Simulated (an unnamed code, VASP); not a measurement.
## Te: VASP beside the unnamed code

```
Te
1.0
     4.45800    0.04458    0.04458
    -2.19039    3.83845    0.01632
     0.05925    0.05925    5.92500
Te
3
Direct
  0.74500 0.00000 0.33333
  0.00000 0.74500 0.66667
  0.25500 0.25500 0.00000
```

Change from the starting cell: equal xy, yz and zx shear strains of +2 %, crystal datasets.

Alike in both runs: task electric field gradients; functional LDA; k mesh 9 × 9 × 6; occupations fermi-dirac, width 0.08 eV; no spin polarisation.

|  | VASP | unnamed code |
| --- | --- | --- |
| version | VASP 6.6.1 | unnamed code |
| potentials or method | VASP PAW LDA potentials, release 64 (Te), cutoff 520 eV | all-electron PAW with datasets made for the crystal, scalar-relativistic |

VASP gave:

| Property | Result |
| --- | --- |
| pressure (GPa) | -0.1 |
| traceless stress, the component that is largest in VASP (GPa) | -0.99 |
| rms of the force components (eV/Å) | 0.319 |
| size of Vzz on the site where it differs most (V/Å²) | 574.4 |

Q: Estimate the unnamed code's values.

A: Pressure (GPa): -0.3; traceless stress, the component that is largest in VASP (GPa): -0.99; rms of the force components (eV/Å): 0.295; size of Vzz on the site where it differs most (V/Å²): 600.7.

LDA's correlation is that of Perdew and Zunger in VASP and of Perdew and Wang (1992) in the unnamed code. Atom by atom the forces differ by 0.024 eV/Å (rms over components). The unnamed code ran all-electron here, and VASP with PAW potentials.

Neither program's run includes spin-orbit coupling.

Time and hardware:

|  | VASP | unnamed code |
| --- | --- | --- |
| wall time | not given | 42 s |
| run on | 1 core | 1 thread |
| processor | Intel Xeon Platinum 8259CL (Skylake/Cascade Lake) | Arm Neoverse V1 |
| launch command | `mpirun -np 1 vasp_std > vasp.out` | `dft run input.yaml --threads 1 --pin off --max-ram 6144MiB --backend cpu --events-out ev --progress --plain --runs-dir out` |

Each time is that of a single run on a shared host, so it is rough. A time includes anything else that the run computed. The unnamed code was a development build.
